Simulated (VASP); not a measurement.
# BaTiO3: single point with r2SCAN

BaTiO3:

```xyz
5
Lattice="4.1139 0.0000 0.0000 0.0000 4.1139 0.0000 0.0000 0.0000 3.9155" Properties=species:S:1:pos:R:3 pbc="T T T"
Ba    2.0569    2.0569    1.9578
Ti    0.0000    0.0000    0.0000
O     2.0569    0.0000    0.0000
O     0.0000    2.0569    0.0000
O     0.0000    0.0000    1.9578
```

This cell differs from its parent crystal: biaxial strain in the a-b plane: +3.0 %, then relaxed in part.

| Property | Result |
| --- | --- |
| Program | VASP 6.6.1 |
| Task | single point |
| Functional | r2SCAN |
| Potentials or basis | VASP PAW PBE potentials, release 64 (Ba_sv, Ti_sv, O) |
| Cutoff | 520 eV |
| k mesh | 8 × 8 × 8 |
| Occupations | gaussian, width 0.02 eV |
| Spin | no spin polarisation |
| Dipole correction | no |
| Further INCAR settings | ALGO = Normal; EDIFF = 1e-06; NBANDS = 28 |

- Pressure: -4.2 GPa
- Band gap on the k mesh: 1.96 eV (least direct gap 2.15 eV)

Stress tensor (GPa, compression positive):
```
-7.31  0.00  0.00
 0.00 -7.31  0.00
 0.00  0.00  1.94
```

Levels at points of the mesh, in eV from the valence-band top:
```tsv
k point	band 18	band 19	band 20	band 21	band 22	band 23
(0.00, 0.00, 0.00)	-0.24	-0.24	-0.19	1.96	2.05	2.05
(0.50, 0.00, 0.00)	-1.64	-0.80	-0.74	2.17	3.49	3.52
(0.50, 0.50, 0.00)	-1.23	-1.23	-0.22	3.52	3.52	3.90
(0.00, 0.00, 0.50)	-1.84	-0.81	-0.81	2.13	3.74	3.92
(0.50, 0.00, 0.50)	-0.82	-0.81	-0.12	3.51	3.93	4.20
(0.50, 0.50, 0.50)	-0.10	0.00	0.00	4.14	4.40	4.40
```

Run time: 9.9 min on 1 thread of Intel(R) Xeon(R) Platinum 8259CL CPU @ 2.50GHz (Skylake/Cascade Lake), with other jobs on the host, peak memory 0.28 GiB.

Caveat: the cell differs from its parent crystal (biaxial strain in the a-b plane: +3.0 %, then relaxed in part); the stress differs along the axes, from -7 to 2 GPa; the PAW data sets were made with another functional, which shifts forces and pressure a little; spin-orbit coupling is left out, which moves the levels of the heavy elements. A k mesh can miss the band edges.
